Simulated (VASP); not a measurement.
Ge, 2 atoms in the cell. It takes space group Fd-3m (No. 227, cubic). The conventional cell has a = 5.762 Å, b = 5.762 Å, c = 5.762 Å, α = 90.00°, β = 90.00°, γ = 90.00°. Within 3.3 Å of Ge (site symmetry -43m) lie 4 Ge at 2.49 Å. 

```yaml
Program: VASP 6.6.1
Task: single point
Functional: PBE
Potentials_or_basis: VASP PAW PBE potentials, release 64 (Ge_d)
Cutoff: 500 eV
k_mesh: 12 × 12 × 12
Occupations: gaussian, width 0.1 eV
Spin: no spin polarisation
Dipole_correction: no
Further_INCAR_settings: ALGO = Normal; EDIFF = 1e-06; NBANDS = 21
```

Potentials or basis: VASP PAW PBE potentials, release 64 (Ge_d).

Launch:

```sh
$ cat potpaw_PBE.64/Ge_d/POTCAR > POTCAR
$ mpirun -np 1 vasp_std > vasp.out
```

Hardware: 1 thread of Intel Xeon 8481C, on a shared host.

**Question.** Estimate the wall time of this run.

**Answer.** Wall time 68 s on 1 thread of Intel Xeon 8481C (shared host), peak memory 0.2 GiB. Counts: scf iterations 12, k points 72.
